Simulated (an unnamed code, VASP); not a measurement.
# One calculation of Li16Cu, two programs

```
Li Cu
1.0
     6.98000    0.00000    0.00000
     0.00000    6.98000    0.00000
     0.00000    0.00000    6.98000
Li Cu
16 1
Direct
  0.05507 0.01762 0.01314
  0.49070 0.00254 0.98246
  0.01335 0.48463 0.95812
  0.02052 0.97878 0.48254
  0.12817 0.36430 0.30060
  0.47281 0.43917 0.01418
  0.55827 0.94113 0.51545
  0.74044 0.21817 0.24246
  0.93901 0.55645 0.54317
  0.27722 0.75378 0.24605
  0.26513 0.23006 0.68207
  0.51734 0.47171 0.48261
  0.76346 0.72942 0.21693
  0.76930 0.22617 0.74191
  0.27142 0.72583 0.73676
  0.73921 0.74768 0.80644
  0.36437 0.12726 0.29266
```

Alike in both runs: functional PBE; k mesh 4 × 4 × 4; occupations gaussian, width 0.15 eV; no spin polarisation.

The unnamed code relaxed the structure, and its values are those at the end. VASP's run is a single point on that final structure, the one shown.

|  | VASP | unnamed code |
| --- | --- | --- |
| version | VASP 6.6.1 | unnamed code |
| potentials or method | VASP PAW PBE potentials, release 64 (Li_sv, Cu) | scalar-relativistic, plane waves, PAW |
| plane-wave cutoff (eV) | 520 | 420 |
| valence electrons in the cell | 59 | 67 |

```csv
,VASP,unnamed code,unnamed code less VASP
rms of the force components (eV/Å),0.005,0.004,-0.0003
```

The functional is the same, so the differences come from potentials, cutoffs and numerics. VASP's potentials hold 59 valence electrons a cell and the unnamed code's 67, so a difference there can come from the potentials and not from the codes.

Noted on VASP's run: the cutoff is under 1.25 times that of the potentials, so the pressure is a little rough.

How long it took:

|  | unnamed code | VASP |
| --- | --- | --- |
| wall time | 160 s | not given |
| run on | 4 threads | 1 core |
| processor | Arm Neoverse V1 | Intel Xeon 6975P-C (Granite Rapids) |
| launch command | `dft run input.yaml --threads 4 --pin off --max-ram 10240MiB --backend cpu --events-out ev --progress --plain --runs-dir out` | `mpirun -np 1 vasp_std > vasp.out` |

Each time is that of a single run on a host shared with other jobs, which can slow it. The unnamed code's time covers its whole relaxation, of 15 steps. The unnamed code was a development build. These times show the scale of the cost.
